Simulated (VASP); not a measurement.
A run of VASP 6.6.1 is set up as follows.

File INCAR:

```
  PREC = Accurate
  ENCUT = 520
  EDIFF = 1E-8
  ISMEAR = -1
  SIGMA = 0.05
  LREAL = F
  LASPH = T
  NELM = 60
  ALGO = Normal
  ISIF = 2
  LWAVE = F
  LCHARG = F
  GGA = PS
  LEFG = T
  NBANDS = 8
```

Contents of KPOINTS:

```
Automatic mesh
0
Gamma
  19 19 19
```

Contents of POSCAR:

```
Al
1.0
   -1.6177882346      1.6177882346      1.6177882346
    1.6177882346     -1.6177882346      1.6177882346
    1.6177882346      1.6177882346     -1.6177882346
Al
1
Direct
    0.0000000000      0.0000000000      0.0000000000
```

Potentials or basis: VASP PAW PBE potentials, release 64 (Al).

The run is started by

```console
$ cat potpaw_PBE.64/Al/POTCAR > POTCAR
$ mpirun -np 1 vasp_std > vasp.out
```

(1) What does it give for the pressure?

Answers

(1) -1.4 GPa.

Caveat: without QUAD_EFG the Cq values of the log hold for a quadrupole moment of 1 mb, not for the nuclei; the PAW data sets were made with another functional, which shifts forces and pressure a little.

The VASP run behind this took 12 s (wall time) on one MPI rank of Intel Xeon Platinum 8488C (Sapphire Rapids). The host was shared, so the time is rough.
